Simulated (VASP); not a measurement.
# P (R-3m) in VASP: settings compared, part 2 of 4

VASP 6.6.1. The steps go on from the part before.

## 3. Relaxation of cell and atoms, PBEsol

This run uses another cell than the first one, of 16.14 Å³/atom.

Contents of INCAR:

```
PREC = Accurate ; ENCUT = 500
EDIFF = 1E-7 ; ISMEAR = -1
SIGMA = 0.05 ; LREAL = False
LASPH = True ; NELM = 120
ALGO = Normal ; ISIF = 3
LWAVE = False ; LCHARG = False
GGA = PS ; IBRION = 2
NSW = 80 ; EDIFFG = -0.03
GGA_COMPAT = False ; NELMIN = 4
```

Contents of KPOINTS:

```
regular mesh
0
Gamma
  8 8 8
```

Contents of POSCAR:

```
P
1.0
    1.7257251800      0.9963479000      3.1296800100
   -1.7257251800      0.9963479000      3.1296800100
    0.0000000000     -1.9926957900      3.1296800100
P
2
Direct
    0.2270802500      0.2270802500      0.2270802500
    0.7729197500      0.7729197500      0.7729197500
```

Potentials or basis: VASP PAW PBE potentials, release 64 (P).

Run with:

```sh
$ cat potpaw_PBE.64/P/POTCAR > POTCAR
$ mpirun -np 1 vasp_std > vasp.out
```

OUTCAR:

```text
PREC = Accurate
   ENCUT = 500
   EDIFF = 1E-7
   ISMEAR = -1
   LREAL = False
   LASPH = True
   NELM = 120
   ISIF = 3
   GGA = PS
   IBRION = 2
   NSW = 80
   EDIFFG = -0.03
   NELMIN = 4

 ion  position               nearest neighbor table
   1  0.227  0.227  0.227-   2 2.29   2 2.29   2 2.29   2 2.82   2 2.82   2 2.82
   2  0.773  0.773  0.773-   1 2.29   1 2.29   1 2.29   1 2.82   1 2.82   1 2.82

  LATTYP: Found a trigonal (rhomboedric) cell.
 ALAT       =     3.7102201417
 COS(alpha) =     0.5673129373

  Lattice vectors:

 A1 = (   1.7257251800,   0.9963479000,   3.1296800100)
 A2 = (  -1.7257251800,   0.9963479000,   3.1296800100)
 A3 = (   0.0000000000,  -1.9926957900,   3.1296800100)

Analysis of symmetry for initial positions (statically):
=====================================================================
 Subroutine PRICEL returns:
 Original cell was already a primitive cell.

 Routine SETGRP: Setting up the symmetry group for a
 trigonal (rhombohedral) supercell.

 Subroutine GETGRP returns: Found 12 space group operations
 (whereof 12 operations were pure point group operations)
 out of a pool of 12 trial point group operations.

The static configuration has the point symmetry D_3d.

Analysis of symmetry for dynamics (positions and initial velocities):
=====================================================================
 Subroutine PRICEL returns:
 Original cell was already a primitive cell.

 Routine SETGRP: Setting up the symmetry group for a
 trigonal (rhombohedral) supercell.

 Subroutine GETGRP returns: Found 12 space group operations
 (whereof 12 operations were pure point group operations)
 out of a pool of 12 trial point group operations.

The dynamic configuration has the point symmetry D_3d.

 Subroutine INISYM returns: Found 12 space group operations
 (whereof 12 operations are pure point group operations),
 and found     1 'primitive' translations

[... 144 lines left out ...]
------------------------ aborting loop because EDIFF is reached ----------------------------------------

  FORCE on cell =-STRESS in cart. coord.  units (eV):
  Direction    XX          YY          ZZ          XY          YZ          ZX
  --------------------------------------------------------------------------------------
  -------------------------------------------------------------------------------------
  Total       -0.2507084     -0.2507084     -0.4487315      0.0000000     -0.0000000      0.0000000
  in kB      -12.4407257    -12.4407257    -22.2670838      0.0000000     -0.0000000      0.0000000
  external PRESSURE =     -15.7161784 kB  Pullay stress =       0.0000000 kB
[... 89 lines left out ...]
  FREE ENERGIE OF THE ION-ELECTRON SYSTEM (eV)
  ---------------------------------------------------
  free  energy   TOTEN  =       -11.5772005180 eV

  energy  without entropy=      -11.5727828899  energy(sigma->0) =      -11.57499170

[... ionic steps 4 to 9 ...]

--------------------------------------- Ionic step       10  -------------------------------------------

 number of electron      10.0000000 magnetization

------------------------ aborting loop because EDIFF is reached ----------------------------------------
[... 67 lines left out ...]
--------------------------------------- Ionic step       12  -------------------------------------------

 number of electron      10.0000000 magnetization

 Free energy of the ion-electron system (eV)
  ---------------------------------------------------
  ext. energy  EPLUGINS =         0.00000000
  ---------------------------------------------------
  free energy    TOTEN  =       -11.58610816 eV

  energy without entropy =      -11.58128175  energy(sigma->0) =      -11.58369495

 E-fermi :   9.6736     XC(G=0): -11.1789

 val. band max:        9.6264107525   @ k =  -0.3750   0.1250  -0.0000
 cond. band min:       9.7158202674   @ k =   0.3750   0.2500   0.2500
 fundamental gap:      0.0894095148
 Fermi energy:         9.6736420803

 k-point     1 :       0.0000    0.0000    0.0000
  band No.  band energies     occupation
      1      -7.2089      2.00000
      2       6.6263      2.00000
      3       6.9272      2.00000
      4       6.9272      2.00000
      5       6.9421      2.00000
      6      11.7012      0.00000
      7      12.8299      0.00000
      8      12.8299      0.00000
      9      15.0855      0.00000
[... 265 lines left out ...]
 k-point    24 :       0.3750    0.1250    0.1250
  band No.  band energies     occupation
      1      -5.6446      2.00000
      2       1.0082      2.00000
      3       4.3778      2.00000
      4       6.9103      2.00000
      5       9.7450      0.38697
      6       9.9553      0.00714
      7      10.6952      0.00000
      8      13.7917      0.00000
      9      15.3287      0.00000

 [... further k-points ...]

------------------------ aborting loop because EDIFF is reached ----------------------------------------

  FORCE on cell =-STRESS in cart. coord.  units (eV):
  Direction    XX          YY          ZZ          XY          YZ          ZX
  --------------------------------------------------------------------------------------
  -------------------------------------------------------------------------------------
  Total       -0.0200155     -0.0200155     -0.0218311      0.0000000     -0.0000000     -0.0000000
  in kB       -1.0596802     -1.0596802     -1.1558011      0.0000000     -0.0000000     -0.0000000
  external PRESSURE =      -1.0917205 kB  Pullay stress =       0.0000000 kB
[... 17 lines left out ...]
  FREE ENERGIE OF THE ION-ELECTRON SYSTEM (eV)
  ---------------------------------------------------
  free  energy   TOTEN  =       -11.5861081609 eV

  energy  without entropy=      -11.5812817457  energy(sigma->0) =      -11.58369495

 reached required accuracy - stopping structural energy minimisation
```

CONTCAR:

```text
P
   1.00000000000000
     1.7128937721590105    0.9889396830528444    2.9774981793102806
    -1.7128937721590105    0.9889396830528444    2.9774981793102806
    -0.0000000000000001   -1.9778793566727408    2.9774981794653628
  P
     2
Direct
     0.2330085620502478    0.2330085620502478    0.2330085620501261
     0.7669914379497522    0.7669914379497522    0.7669914379498738

  0.00000000E+00  0.00000000E+00  0.00000000E+00
  0.00000000E+00  0.00000000E+00  0.00000000E+00
```

Wall time 3.2 min (1 thread of Intel Xeon 8481C, shared host); peak memory 0.16 GiB.

What came out:

- Free energy: -11.5861 eV
- Relaxed volume: 15.13 Å³/atom
- Relaxed cell: a = 3.575 Å, b = 3.575 Å, c = 3.575 Å, α = 57.26°, β = 57.26°, γ = 57.26°
- Space group after relaxing (to 0.1 Å): R-3m (No. 166)
- Energy gained by relaxing: 12.4 meV/atom
- Ionic steps: 12
- Pressure after relaxing: -0.1 GPa
- Largest force after relaxing: 0.018 eV/Å
- Band gap on the k mesh: zero (bands 5 and 6 overlap by 1.01 eV)

Forces in eV/Å, atoms in the order of the input:
```
P    0.000  0.000 -0.018
P    0.000  0.000  0.018
```

The path:
```
step  energy change (eV)  largest force (eV/Å)  pressure (GPa)  volume (Å³)
   1              0.0000                0.2084           -1.57        32.29
   2             -0.0098                0.2314           -0.54        31.55
   3             -0.0158                0.2733            2.02        30.24
   4             -0.0162                0.2652            1.28        30.54
   5             -0.0219                0.1034            0.48        30.46
   6             -0.0237                0.0024           -0.05        30.39
   7             -0.0238                0.0354           -0.19        30.37
   8             -0.0238                0.0294           -0.16        30.37
   9             -0.0242                0.0213           -0.04        30.31
  10             -0.0246                0.0045            0.25        30.18
  11             -0.0246                0.0027            0.28        30.16
  12             -0.0247                0.0176           -0.11        30.26
```

Final structure:
```xyz
2
Lattice="1.7129 0.9889 2.9775 -1.7129 0.9889 2.9775 0.0000 -1.9779 2.9775" Properties=species:S:1:pos:R:3 pbc="T T T"
P     0.0000    0.0000    2.0813
P     0.0000    0.0000    6.8511
```

Caveat: the PAW data sets were made with another functional, which shifts forces and pressure a little.

## 4. Single point, LDA

This run uses another cell than the first one, of 14.91 Å³/atom.

Contents of INCAR:

```
PREC = Accurate ; ENCUT = 500
EDIFF = 1E-6 ; ISMEAR = -1
SIGMA = 0.05 ; LREAL = False
LASPH = True ; NELM = 120
ALGO = Normal ; ISIF = 2
LWAVE = False ; LCHARG = False
NBANDS = 12 ; GGA_COMPAT = False
```

Contents of KPOINTS:

```
Automatic mesh
0
Gamma
  8 8 8
```

Contents of POSCAR:

```
P
1.0
    1.7067933504      0.9854176019      2.9547186634
   -1.7067933504      0.9854176019      2.9547186634
    0.0000000000     -1.9708351990      2.9547186650
P
2
Direct
    0.2331807931      0.2331807931      0.2331807931
    0.7668192069      0.7668192069      0.7668192069
```

Potentials or basis: VASP PAW LDA potentials, release 64 (P).

Run with:

```sh
$ cat potpaw_LDA.64/P/POTCAR > POTCAR
$ mpirun -np 1 vasp_std > vasp.out
```

Run time: 12 s. Hardware: 1 thread of Intel Xeon Platinum 8375C at 2.90GHz (Ice Lake), shared host; peak memory 0.14 GiB.

Results (log left out):

| Property | Result |
| --- | --- |
| Free energy | -12.1398 eV |
| Pressure | -0.2 GPa |
| Largest force | 0.037 eV/Å |
| Band gap on the k mesh | zero (bands 5 and 6 overlap by 1.12 eV) |

Forces on the atoms (eV/Å):
```
P    0.000  0.000 -0.037
P    0.000  0.000  0.037
```

Levels at points of the mesh, in eV from the Fermi level:
| k point | band 3 | band 4 | band 5 | band 6 | band 7 | band 8 |
| --- | --- | --- | --- | --- | --- | --- |
| (0.00, 0.00, 0.00) | -2.76 | -2.76 | -2.60 | 2.07 | 3.19 | 3.19 |
| (0.50, 0.00, 0.00) | -3.35 | -2.96 | -1.03 | -0.16 | 0.24 | 0.66 |
| (0.50, 0.50, 0.00) | -7.29 | -5.73 | -5.62 | 0.06 | 6.89 | 7.68 |
| (0.50, 0.50, 0.50) | -2.59 | -2.59 | -0.62 | -0.62 | 0.43 | 2.15 |

(Continued in part 3 of 4.)

The gap in the log of VASP goes by the Fermi energy; the results here count the filled bands.